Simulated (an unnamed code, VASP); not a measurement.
# Hf3F2 in VASP and in the unnamed code

```xyz
5
Lattice="4.2846 0.0000 0.0000 0.0000 4.2846 0.0000 0.0000 0.0000 4.2846" Properties=species:S:1:pos:R:3 pbc="T T T"
Hf    2.1423    0.0000    0.0000
Hf    0.0000    2.1423    0.0000
Hf    0.0000    0.0000    2.1423
F     0.0000    0.0000    0.0000
F     2.1423    2.1423    2.1423
```

Alike in both runs: task relaxation of cell and atoms; functional PBE; k mesh 4 × 4 × 4; occupations gaussian, width 0.1 eV; no spin polarisation.

|  | VASP | unnamed code |
| --- | --- | --- |
| version | VASP 6.6.1 | unnamed code |
| potentials or method | VASP PAW PBE potentials, release 64 (Hf_pv, F), cutoff 600 eV | scalar-relativistic, plane waves, PAW |
| valence electrons in the cell | 44 | 92 |

```csv
,VASP,unnamed code,unnamed code less VASP
"gap on the k mesh at the Fermi level, each at its own relaxed structure (eV)",none,none,-
relaxed volume (Å³/atom),18.44,18.69,+0.250
relaxed cell length with the largest relative difference (Å),4.518,4.538,+0.0203
```

A gap of «none» marks a metal or a gap that the smearing closes. VASP's potentials hold 44 valence electrons a cell and the unnamed code's 92, so a difference there can come from the potentials and not from the codes.

The k mesh is coarse, so the values compare programs but aren't converged. Spin-orbit coupling is off throughout. Noted on VASP's run: the volume moved by over 15 %.

How long it took:

|  | VASP | unnamed code |
| --- | --- | --- |
| wall time | not given | 32 s |
| run on | 1 core | 1 thread |
| processor | Intel Xeon 8259CL | Intel Xeon Platinum 8259CL (Skylake/Cascade Lake) |
| launch command | `mpirun -np 1 vasp_std > vasp.out` | `dft run input.yaml --threads 1 --pin off --max-ram 2048MiB --backend cpu --events-out ev --progress --plain --runs-dir out` |

Each run was timed once on a shared host, so it is rough. The unnamed code's time covers its whole relaxation, of 6 steps. The unnamed code was a development build. These times show the scale of the cost.
